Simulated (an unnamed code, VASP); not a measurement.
# GaN in VASP and in the unnamed code

```
CELL_PARAMETERS angstrom
3.08761 0.00000 0.00000
-1.54380 2.67394 0.00000
0.00000 0.00000 5.33910
ATOMIC_POSITIONS crystal
Ga 0.33333 0.66667 0.99911
Ga 0.66667 0.33333 0.49911
N 0.33333 0.66667 0.37589
N 0.66667 0.33333 0.87589
```

Change from the starting cell: strain -0.030 along x and y, +0.030 along z, atoms carried along.

Alike in both runs: task single point; functional r2SCAN; k mesh 12 × 12 × 6; occupations gaussian, width 0.05 eV; no spin polarisation.

|  | VASP | unnamed code |
| --- | --- | --- |
| version | VASP 6.6.1 | unnamed code |
| potentials or method | VASP PAW PBE potentials, release 64 (Ga_d, N) | scalar-relativistic, plane waves, PAW |
| plane-wave cutoff (eV) | 520 | 500 |
| valence electrons in the cell | 36 | 36 |

```csv
,VASP,unnamed code,unnamed code less VASP
gap on the k mesh at the Fermi level (eV),2.29,2.30,+0.011
least direct gap on the mesh (eV),2.29,2.30,+0.011
pressure (GPa),8.9,7.8,-1.13
"traceless stress, the component that is largest in VASP (GPa)",-16.86,-16.63,+0.237
rms of the force components (eV/Å),0.351,0.332,-0.0184
```

VASP's potentials were made for PBE, not for r2SCAN. Atom by atom the forces differ by 0.018 eV/Å (rms over components).

Run times:

- unnamed code: 8 s of wall time on 2 threads of a virtual AMD Turin (Zen 5), started by `dft run input.yaml --threads 2 --pin off --max-ram 5120MiB --backend cpu --events-out ev --progress --plain --runs-dir out`.

Each time is that of a single run on a host shared with other jobs, which can slow it. A run may also have computed things that aren't shown. The unnamed code was a development build.
